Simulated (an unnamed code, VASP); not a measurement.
**NbN in VASP and in the unnamed code**

The input INCAR:

```
PREC     = Accurate       # precision mode
ENCUT    = 520            # plane-wave cutoff, eV
EDIFF    = 1E-8           # SCF threshold, eV
ISMEAR   = -1             # smearing method
SIGMA    = 0.08           # smearing width, eV
LREAL    = F              # projectors in reciprocal space
LASPH    = T              # aspherical terms in the spheres
NELM     = 120            # most SCF steps
ALGO     = Normal         # electronic algorithm
ISIF     = 2              # what is computed and relaxed
LWAVE    = F              # write WAVECAR
LCHARG   = F              # write CHGCAR
LEFG     = T            
NBANDS   = 16             # bands
GGA_COMPAT= F
```

File KPOINTS:

```
Automatic mesh
0
Gamma
  13 13 13
```

POSCAR

```
NbN
1.0
    0.0000000000      2.1725550000      2.1945000000
    2.1725550000      0.0000000000      2.1945000000
    2.1725550000      2.1725550000      0.0000000000
Nb N
1 1
Direct
    0.5000000000      0.5000000000      0.5000000000
    0.0000000000      0.0000000000      0.0000000000
```

Input for the unnamed code:

```yaml
crystal:
  lattice:
    - [0.0, 2.172555, 2.1945]
    - [2.172555, 0.0, 2.1945]
    - [2.172555, 2.172555, 0.0]
  atoms:
    - { symbol: Nb, position: [0.5, 0.5, 0.5] }
    - { symbol: "N", position: [0.0, 0.0, 0.0] }
kpoints:
  mp_grid: { grid: [13, 13, 13] }
scf:
  occupations: { method: fermi_dirac, width: 0.08 }
hamiltonian:
  xc: lda
  pseudopotentials: { kind: all_electron, datasets: crystal }
output:
  forces: true
  stress: true
  eigenvalues: true
  efg: { contact_densities: true }
```

Change from the starting cell: equal xx and yy strain of -1 %, crystal datasets.

Alike in both runs: task electric field gradients; functional LDA; k mesh 13 × 13 × 13; occupations fermi-dirac, width 0.08 eV; no spin polarisation.

|  | VASP | unnamed code |
| --- | --- | --- |
| version | VASP 6.6.1 | unnamed code |
| potentials or method | VASP PAW LDA potentials, release 64 (Nb_sv, N), cutoff 520 eV | all-electron PAW with datasets made for the crystal, scalar-relativistic |

The unnamed code gave:

```
pressure (GPa)                                                : -0.9
traceless stress, the component that is largest in VASP (GPa) : -4.45
size of Vzz on the site where it differs most (V/Å²)          : 3.5
```

Which values does VASP return?

Pressure (GPa): -0.9; traceless stress, the component that is largest in VASP (GPa): -4.45; size of Vzz on the site where it differs most (V/Å²): 3.7.

LDA's correlation is that of Perdew and Zunger in VASP and of Perdew and Wang (1992) in the unnamed code. The unnamed code ran all-electron here, and VASP with PAW potentials.

Cost of the runs:

|  | VASP | unnamed code |
| --- | --- | --- |
| wall time | not given | 10 s |
| run on | 1 core | 1 thread |
| processor | Intel Xeon 6975P-C | Intel Xeon 6975P-C (Granite Rapids) |
| launch command | `mpirun -np 1 vasp_std > vasp.out` | `dft run input.yaml --threads 1 --pin off --max-ram 3072MiB --backend cpu --events-out ev --progress --plain --runs-dir out` |

Each run was timed once on a host shared with other jobs, which can slow it. A time includes anything else that the run computed. The unnamed code was a development build. These times show the scale of the cost.
